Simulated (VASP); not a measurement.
Runs of VASP 6.6.1 on SnC3. The structure is tetragonal, space group P-4m2 (No. 115). The conventional cell has a = 2.979 Å, b = 2.979 Å, c = 4.644 Å, α = 90.00°, β = 90.00°, γ = 90.00°. Within 2.3 Å of C (site symmetry 2mm) lie 2 C at 1.71 Å and 2 Sn at 2.11 Å. C (site symmetry -4m2) has 4 C at 1.71 Å within 2.3 Å. Sn (site symmetry -4m2) has 4 C at 2.11 Å within 2.8 Å. 

```csv
level,potentials or basis,cutoff (eV),grid for exact exchange (PRECFOCK),share of exact exchange,screening parameter,gap on the mesh (eV),pressure (GPa),largest force (eV/Å)
HSE06,"VASP PAW PBE potentials, release 64 (C, Sn_d)",520,Normal,0.25,0.2079 1/Å,1.16,(a),0.02
LDA,"VASP PAW LDA potentials, release 64 (C, Sn_d)",600,-,-,-,0.42,(b),0.27
r2SCAN,"VASP PAW PBE potentials, release 64 (C, Sn_d)",520,-,-,-,0.39,0.3,0.01
PBE,"VASP PAW PBE potentials, release 64 (C, Sn_d)",520,-,-,-,0.32,2.6,0.33
```

Alike in all rows: task single point; no spin polarisation; cell as given; k mesh 4 × 4 × 4; smearing gaussian 0.01 eV.

Q: Estimate the missing entries.

A: (a) -3.9; (b) -7.6.

Caveats: all runs use coarse meshes; spin-orbit coupling is left out, which moves the levels of the heavy elements; the PAW data sets were made with another functional, which shifts forces and pressure a little (at least some runs).

A k mesh can miss the band edges, and the runs leave out spin-orbit coupling on Sn.

Wall time of the runs with 4 atoms in the input: PBE single point, 16 s; LDA single point, 17 s; r2SCAN single point, 56 s; HSE06 single point, 21 min. They ran on one MPI rank of Intel Xeon (Emerald Rapids) or Intel Xeon 8481C. Launch command: `mpirun -np 1 vasp_std > vasp.out`. The times give a sense of scale, and aren't a controlled comparison. The hosts were shared with other jobs.
